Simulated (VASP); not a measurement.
# GaN (I4/mmm) in VASP: notebook

The runs below take GaN through single point, with LDA.

Program: VASP 6.6.1. These are calculated values, not measurements. Logs are shortened: lines on timing, memory, paths and dates and some standing lists are left out, and cuts for length are marked.

## 1. The cell of the first run

The structure is tetragonal, space group I4/mmm (No. 139). The conventional cell has a = 2.929 Å, b = 2.929 Å, c = 4.206 Å, α = 90.00°, β = 90.00°, γ = 90.00°. Within 2.7 Å of Ga (site symmetry 4/mmm) lie 6 N at 2.07 to 2.10 Å. Within 2.7 Å of N (site symmetry 4/mmm) lie 6 Ga at 2.07 to 2.10 Å.

## 2. Single point, LDA (strain -0.030 along x and y, -0.015 along z)

Input file INCAR:

```
SYSTEM = GaN
PREC = Accurate ; ENCUT = 1330
EDIFF = 1E-6 ; ISMEAR = 0
SIGMA = 0.03 ; LREAL = .FALSE.
LASPH = .TRUE. ; NELM = 120
ALGO = Normal ; ISIF = 2
LWAVE = .FALSE. ; LCHARG = .FALSE.
NBANDS = 16 ; GGA_COMPAT = .FALSE.
```

Input file KPOINTS:

```
Automatic mesh
0
G
  14 14 14
  0 0 0
```

Input file POSCAR:

```
GaN
1.0
    0.0000000000      2.0711779500      2.1032064750
    2.0711779500      0.0000000000      2.1032064750
    2.0711779500      2.0711779500      0.0000000000
Ga N
1 1
Direct
    0.0000000000      0.0000000000      0.0000000000
    0.5000000000      0.5000000000      0.5000000000
```

Potentials or basis: VASP PAW LDA potentials, release 64 (Ga_d, N_h).

Command:

```bash
> cat potpaw_LDA.64/Ga_d/POTCAR potpaw_LDA.64/N_h/POTCAR > POTCAR
> mpirun -np 1 vasp_std > vasp.out
```

OUTCAR:

```text
SYSTEM = GaN
   PREC = Accurate
   ENCUT = 1330
   EDIFF = 1E-6
   ISMEAR = 0
   LREAL = .FALSE.
   LASPH = .TRUE.
   NELM = 120
   ISIF = 2

 ion  position               nearest neighbor table
   1  0.000  0.000  0.000-   2 2.07   2 2.07   2 2.07   2 2.07   2 2.10   2 2.10
   2  0.500  0.500  0.500-   1 2.07   1 2.07   1 2.07   1 2.07   1 2.10   1 2.10

  LATTYP: Found a body centered tetragonal cell.
 ALAT       =     2.9290879470
 C/A-ratio  =     1.4360828443

  Lattice vectors:

 A1 = (  -2.0711779500,   0.0000000000,   2.1032064750)
 A2 = (   2.0711779500,   0.0000000000,   2.1032064750)
 A3 = (   0.0000000000,   2.0711779500,  -2.1032064750)

Analysis of symmetry for initial positions (statically):
=====================================================================
 Subroutine PRICEL returns:
 Original cell was already a primitive cell.

 Routine SETGRP: Setting up the symmetry group for a
 body centered tetragonal supercell.

 Subroutine GETGRP returns: Found 16 space group operations
 (whereof 16 operations were pure point group operations)
 out of a pool of 16 trial point group operations.

The static configuration has the point symmetry D_4h.

Analysis of symmetry for dynamics (positions and initial velocities):
=====================================================================
 Subroutine PRICEL returns:
 Original cell was already a primitive cell.

 Routine SETGRP: Setting up the symmetry group for a
 body centered tetragonal supercell.

 Subroutine GETGRP returns: Found 16 space group operations
 (whereof 16 operations were pure point group operations)
 out of a pool of 16 trial point group operations.

The dynamic configuration has the point symmetry D_4h.

 Subroutine INISYM returns: Found 16 space group operations
 (whereof 16 operations are pure point group operations),
 and found     1 'primitive' translations

----------------------------------------------------------------------------------------

                                     Primitive cell

  volume of cell :      18.0446

  direct lattice vectors                    reciprocal lattice vectors
     0.000000000  2.071177950  2.103206475    -0.241408518  0.241408518  0.237732246
     2.071177950  0.000000000  2.103206475     0.241408518 -0.241408518  0.237732246
     2.071177950  2.071177950  0.000000000     0.241408518  0.241408518 -0.237732246

  length of vectors
     2.951822416  2.951822416  2.929087947     0.416020151  0.416020151  0.416020151

  position of ions in fractional coordinates (direct lattice)
     0.000000000  0.000000000  0.000000000
     0.500000000  0.500000000  0.500000000

  ion indices of the primitive-cell ions
   primitive index   ion index
                 1           1
                 2           2

----------------------------------------------------------------------------------------

 KPOINTS: Automatic mesh

Automatic generation of k-mesh.
 Grid dimensions read from file:
 generate k-points for:   14   14   14

 Generating k-lattice:

  Cartesian coordinates                     Fractional coordinates (reciprocal lattice)
    -0.017243466  0.017243466  0.016980875     0.071428571  0.000000000  0.000000000
     0.017243466 -0.017243466  0.016980875     0.000000000  0.071428571  0.000000000
     0.017243466  0.017243466 -0.016980875     0.000000000  0.000000000  0.071428571

  Length of vectors
     0.029715725  0.029715725  0.029715725

  Shift w.r.t. Gamma in fractional coordinates (k-lattice)
     0.000000000  0.000000000  0.000000000

 Subroutine IBZKPT returns following result:
 ===========================================

 Found    244 irreducible k-points:

 Following reciprocal coordinates:
            Coordinates               Weight
  0.000000  0.000000  0.000000      1.000000
  0.071429  0.000000  0.000000      8.000000
  0.142857 -0.000000  0.000000      8.000000
  0.214286 -0.000000  0.000000      8.000000
  0.285714 -0.000000  0.000000      8.000000
  0.357143 -0.000000  0.000000      8.000000
[... 16 lines left out ...]
  0.214286  0.142857  0.000000      8.000000
  0.285714  0.142857  0.000000      8.000000
 [... further k-points ...]
   k-points           NKPTS =    244   k-points in BZ     NKDIM =    244   number of bands    NBANDS=     16
   number of dos      NEDOS =    301   number of ions     NIONS =      2
   total plane-waves  NPLWV =  46656
   dimension x,y,z NGX =    36 NGY =   36 NGZ =   36
   dimension x,y,z NGXF=    72 NGYF=   72 NGZF=   72
   ions per type =               1   1
   NGX,Y,Z   is equivalent  to a cutoff of  20.28, 20.28, 20.43 a.u.
   NGXF,Y,Z  is equivalent  to a cutoff of  40.55, 40.55, 40.86 a.u.
 SYSTEM =  GaN
   PREC   = accura    normal or accurate (medium, high low for compatibility)
   ISTART =      0    job   : 0-new  1-cont  2-samecut
   ICHARG =      2    charge: 1-file 2-atom 10-const
   ISPIN  =      1    spin polarized calculation?
   LNONCOLLINEAR =      F non collinear calculations
   LSORBIT =      F    spin-orbit coupling
   LASPH  =      T    aspherical Exc in radial PAW
   ENCUT  = 1330.0 eV  97.75 Ry    9.89 a.u.   8.78  8.78  8.71*2*pi/ulx,y,z
   NELM   =    120;   NELMIN=  2; NELMDL= -5     # of ELM steps
   EDIFF  = 0.1E-05   stopping-criterion for ELM
   LREAL  =      F    real-space projection
   EDIFFG = 0.1E-04   stopping-criterion for IOM
   NSW    =      0    number of steps for IOM
   IBRION =     -1    ionic relax: 0-MD 1-quasi-New 2-CG
   NFREE  =      0    steps in history (QN), initial steepest desc. (CG)
   ISIF   =      2    stress and relaxation
   ISYM   =      2    0-nonsym 1-usesym 2-fastsym
   POTIM  = 0.5000    time-step for ionic-motion
   TEBEG  =    0.0;   TEEND  =   0.0 temperature during run
   PSTRESS=    0.0 pullay stress
   NELECT =      18.0000    total number of electrons
   NUPDOWN=      -1.0000    fix difference up-down
   EMIN   =  10.00;   EMAX   =-10.00  energy-range for DOS
   EFERMI =   0.00;   METHOD = LEGACY
   ISMEAR =     0;   SIGMA  =   0.03  broadening in eV -4-tet -1-fermi 0-gaus
   EFERMI_NEDOS =   21; number of points for ismear=-14 and -15
   IALGO  =     38    algorithm
   IMIX   =      4    mixing-type and parameters
     AMIX     =   0.40;   BMIX     =  1.00
     AMIX_MAG =   1.60;   BMIX_MAG =  1.00
  volume/ion in A,a.u.               =       9.02        60.89
  Fermi-wavevector in a.u.,A,eV,Ry     =   1.635749  3.091118 36.404781  2.675676
  Thomas-Fermi vector in A             =   2.727170
   LORBIT       =      0    0 simple, 1 ext, 2 COOP (PROOUT), +10 PAW based schemes
   GGA     = CA    functional components
   LHFCALC =     F    Hartree Fock is set to
   AEXX    =    0.0000 exact exchange contribution
   IVDW    =     0    specifies the selected vdW correction
   LEPSILON=     F    determine dielectric tensor
   LRPA    =     F    only Hartree local field effects (RPA)
 non-spin polarized calculation
 Gauss-broadening in eV      SIGMA  =   0.03
  energy-cutoff  :     1330.00
  volume of cell :       18.04
 maximum number of plane-waves:      2016
   NGX = 17   NGY = 17   NGZ = 17

 number of electron      18.0000000 magnetization

 Free energy of the ion-electron system (eV)
  ---------------------------------------------------
  ext. energy  EPLUGINS =         0.00000000
  ---------------------------------------------------
  free energy    TOTEN  =       -13.07915355 eV

  energy without entropy =      -13.07915355  energy(sigma->0) =      -13.07915355

 E-fermi :   8.8046     XC(G=0): -13.7579

 val. band max:        8.6784202086   @ k =  -0.2143   0.1429   0.0000
 cond. band min:       9.3045724181   @ k =   0.5000   0.0000   0.5000
 fundamental gap:      0.6261522095
 Fermi energy:         8.8045665170

 k-point     1 :       0.0000    0.0000    0.0000
  band No.  band energies     occupation
      1      -9.0130      2.00000
      2      -5.4438      2.00000
      3      -5.4325      2.00000
      4      -5.4325      2.00000
      5      -5.3372      2.00000
      6      -5.3154      2.00000
[... 8 lines left out ...]
     15      24.7989      0.00000
     16      25.0597      0.00000

 k-point     2 :       0.0714    0.0000    0.0000
  band No.  band energies     occupation
      1      -8.9071      2.00000
      2      -5.4436      2.00000
      3      -5.4311      2.00000
      4      -5.4257      2.00000
      5      -5.3451      2.00000
      6      -5.3251      2.00000
[... 8 lines left out ...]
     15      24.9119      0.00000
     16      24.9379      0.00000

 k-point     3 :       0.1429   -0.0000    0.0000
  band No.  band energies     occupation
      1      -8.5941      2.00000
      2      -5.4556      2.00000
      3      -5.4324      2.00000
      4      -5.4211      2.00000
      5      -5.3492      2.00000
      6      -5.3380      2.00000
[... 8 lines left out ...]
     15      25.2303      0.00000
     16      25.2990      0.00000

 k-point     4 :       0.2143   -0.0000    0.0000
  band No.  band energies     occupation
      1      -8.0904      2.00000
      2      -5.4758      2.00000
      3      -5.4693      2.00000
      4      -5.4559      2.00000
      5      -5.3159      2.00000
      6      -5.3141      2.00000
[... 8 lines left out ...]
     15      26.1913      0.00000
     16      26.2134      0.00000
[... 324 lines left out ...]
 k-point    22 :       0.1429    0.1429    0.0000
  band No.  band energies     occupation
      1      -8.4970      2.00000
      2      -5.4822      2.00000
      3      -5.4131      2.00000
      4      -5.3844      2.00000
      5      -5.3844      2.00000
      6      -5.2932      2.00000
[... 8 lines left out ...]
     15      28.3971      0.00000
     16      28.3971      0.00000

 k-point    23 :       0.2143    0.1429    0.0000
  band No.  band energies     occupation
      1      -8.1694      2.00000
      2      -5.4990      2.00000
      3      -5.4401      2.00000
      4      -5.3732      2.00000
      5      -5.3369      2.00000
      6      -5.2776      2.00000
[... 8 lines left out ...]
     15      28.6246      0.00000
     16      29.1523      0.00000

 k-point    24 :       0.2857    0.1429    0.0000
  band No.  band energies     occupation
      1      -7.6983      2.00000
      2      -5.5175      2.00000
      3      -5.4601      2.00000
      4      -5.3984      2.00000
      5      -5.2449      2.00000
      6      -5.2426      2.00000
[... 8 lines left out ...]
     15      28.6231      0.00000
     16      29.8378      0.00000

 [... further k-points ...]

------------------------ aborting loop because EDIFF is reached ----------------------------------------

  FORCE on cell =-STRESS in cart. coord.  units (eV):
  Direction    XX          YY          ZZ          XY          YZ          ZX
  --------------------------------------------------------------------------------------
  -------------------------------------------------------------------------------------
  Total        0.6644709      0.6644709      0.2651411      0.0000000     -0.0000000      0.0000000
  in kB       58.9983387     58.9983387     23.5418630      0.0000000     -0.0000000      0.0000000
  external PRESSURE =      47.1795135 kB  Pullay stress =       0.0000000 kB

 VOLUME and BASIS-vectors are now :
 -----------------------------------------------------------------------------
  energy-cutoff  :     1330.00
  volume of cell :       18.04
      direct lattice vectors                 reciprocal lattice vectors
     0.000000000  2.071177950  2.103206475    -0.241408518  0.241408518  0.237732246
     2.071177950  0.000000000  2.103206475     0.241408518 -0.241408518  0.237732246
     2.071177950  2.071177950  0.000000000     0.241408518  0.241408518 -0.237732246

 POSITION                                       TOTAL-FORCE (eV/Angst)
 -----------------------------------------------------------------------------------
      0.00000      0.00000      0.00000        -0.000000      0.000000     -0.000000
      2.07118      2.07118      2.10321         0.000000     -0.000000      0.000000
 -----------------------------------------------------------------------------------
    total drift:                                0.000000      0.000000      0.000000

  FREE ENERGIE OF THE ION-ELECTRON SYSTEM (eV)
  ---------------------------------------------------
  free  energy   TOTEN  =       -13.0791535474 eV

  energy  without entropy=      -13.0791535474  energy(sigma->0) =      -13.07915355
```

Run time: 4.1 min. Hardware: 1 thread of AMD EPYC 7R13 (Zen 3), shared host; peak memory 0.36 GiB.

What came out:

```yaml
Free_energy: -13.0792 eV
Pressure: 4.7 GPa
Band_gap_on_the_k_mesh: 0.63 eV (least direct gap 3.33 eV)
```

Levels at points of the mesh, in eV from the valence-band top:
```
           k point  band 5  band 6  band 7  band 8  band 9  band 10  band 11  band 12  band 13  band 14
(0.00, 0.00, 0.00)  -14.02  -13.99   -0.65   -0.65   -0.51     2.82    14.82    14.94    14.94    15.71
(0.50, 0.00, 0.00)  -13.86  -13.85   -8.60   -0.23   -0.15     4.83     8.98     9.29     9.81    16.64
(0.50, 0.50, 0.00)  -13.80  -10.90   -7.59   -3.21   -3.21     0.80     7.91    12.07    14.94    14.94
(0.50, 0.00, 0.50)  -13.78  -10.73   -7.55   -3.42   -3.20     0.63     7.73    12.26    14.54    15.02
```

Caveat: the cell differs from its parent crystal (strain -0.030 along x and y, -0.015 along z); the cell stands under pressure; semilocal functionals underestimate gaps, and a narrow one can read as zero.

## 3. Single point, LDA (strain +0.000 along x and y, -0.015 along z)

Input file INCAR:

```
  PREC = Accurate
  ENCUT = 1330
  EDIFF = 1E-6
  ISMEAR = 0
  SIGMA = 0.03
  LREAL = F
  LASPH = T
  NELM = 120
  ALGO = Normal
  ISIF = 2
  LWAVE = F
  LCHARG = T
  LELF = T
  LVHAR = T
  NBANDS = 16
  GGA_COMPAT = F
```

Input file KPOINTS:

```
regular mesh
0
Gamma
  14 14 14
```

Input file POSCAR:

```
GaN
1.0
    0.0000000000      2.1352350000      2.1032064750
    2.1352350000      0.0000000000      2.1032064750
    2.1352350000      2.1352350000      0.0000000000
Ga N
1 1
Direct
    0.0000000000      0.0000000000      0.0000000000
    0.5000000000      0.5000000000      0.5000000000
```

Potentials or basis: VASP PAW LDA potentials, release 64 (Ga_d, N_h).

Command:

```bash
> cat potpaw_LDA.64/Ga_d/POTCAR potpaw_LDA.64/N_h/POTCAR > POTCAR
> mpirun -np 1 vasp_std > vasp.out
```

Run time: 1.7 min. Hardware: 1 thread of AMD EPYC 9R45 (Zen 5), shared host; peak memory 0.38 GiB.

It converged, with:

- Free energy: -13.0601 eV
- Pressure: -9.7 GPa
- Band gap on the k mesh: 0.21 eV (least direct gap 2.59 eV)

Stress tensor (GPa, compression positive):
```
-10.44   0.00   0.00
  0.00 -10.44   0.00
  0.00   0.00  -8.13
```

Levels at points of the mesh, in eV from the valence-band top:
| k point | band 5 | band 6 | band 7 | band 8 | band 9 | band 10 | band 11 | band 12 | band 13 | band 14 |
| --- | --- | --- | --- | --- | --- | --- | --- | --- | --- | --- |
| (0.00, 0.00, 0.00) | -14.03 | -14.01 | -0.62 | -0.47 | -0.47 | 2.12 | 14.52 | 14.52 | 14.64 | 15.09 |
| (0.50, 0.00, 0.00) | -13.88 | -13.87 | -8.27 | -0.22 | -0.15 | 4.58 | 8.65 | 8.96 | 9.02 | 16.07 |
| (0.50, 0.50, 0.00) | -13.83 | -10.80 | -7.04 | -3.09 | -3.09 | 0.21 | 7.62 | 11.73 | 13.95 | 13.95 |
| (0.50, 0.00, 0.50) | -13.83 | -10.95 | -7.08 | -3.10 | -2.89 | 0.36 | 7.80 | 11.54 | 13.88 | 14.34 |

Caveat: the cell differs from its parent crystal (strain +0.000 along x and y, -0.015 along z); the cell stands under tension; semilocal functionals underestimate gaps, and a narrow one can read as zero. A k mesh can miss the band edges.

## 4. Single point, LDA (strain -0.015 along x and y, -0.030 along z)

Input file INCAR:

```
SYSTEM = GaN
PREC     = Accurate       ! precision mode
ENCUT    = 1330           ! plane-wave cutoff, eV
EDIFF    = 1E-6           ! SCF threshold, eV
ISMEAR   = 0              ! smearing method
SIGMA    = 0.03           ! smearing width, eV
LREAL    = .False.        ! projectors in reciprocal space
LASPH    = .True.         ! aspherical terms in the spheres
NELM     = 120            ! most SCF steps
ALGO     = Normal         ! electronic algorithm
ISIF     = 2              ! what is computed and relaxed
LWAVE    = .False.        ! write WAVECAR
LCHARG   = .True.         ! write CHGCAR
GGA      = CA             ! functional
LELF     = .True.         ! ELF
LVHAR    = .True.       
NBANDS   = 16             ! bands
GGA_COMPAT= .False.
```

Input file KPOINTS:

```
Automatic mesh
0
Gamma
  14 14 14
  0 0 0
```

Input file POSCAR:

```
GaN
1.0
    0.0000000000      2.1032064750      2.0711779500
    2.1032064750      0.0000000000      2.0711779500
    2.1032064750      2.1032064750      0.0000000000
Ga N
1 1
Direct
    0.0000000000      0.0000000000      0.0000000000
    0.5000000000      0.5000000000      0.5000000000
```

Command:

```bash
> cat potpaw_LDA.64/Ga_d/POTCAR potpaw_LDA.64/N_h/POTCAR > POTCAR
> mpirun -np 1 vasp_std > vasp.out
```

Wall time 9 min (1 thread of AMD EPYC, shared host); peak memory 0.36 GiB.

It converged, with:

```yaml
Free_energy: -13.0841 eV
Pressure: 0.7 GPa
Band_gap_on_the_k_mesh: 0.49 eV (least direct gap 3.17 eV)
```

Stress tensor (GPa, compression positive):
```
-0.38  0.00  0.00
 0.00 -0.38  0.00
 0.00  0.00  2.88
```

Levels at points of the mesh, in eV from the valence-band top:
```csv
k point,band 7,band 8,band 9,band 10,band 11,band 12
"(0.00, 0.00, 0.00)",-0.67,-0.52,-0.52,2.65,14.78,14.78
"(0.50, 0.00, 0.00)",-8.51,-0.22,-0.14,4.78,8.90,9.23
"(0.50, 0.50, 0.00)",-7.40,-3.26,-3.26,0.49,7.66,12.19
"(0.50, 0.00, 0.50)",-7.44,-3.28,-3.06,0.66,7.85,11.99
```

Caveat: the cell differs from its parent crystal (strain -0.015 along x and y, -0.030 along z); semilocal functionals underestimate gaps, and a narrow one can read as zero. A k mesh can miss the band edges.

(Part 1 of 2 ends here.)
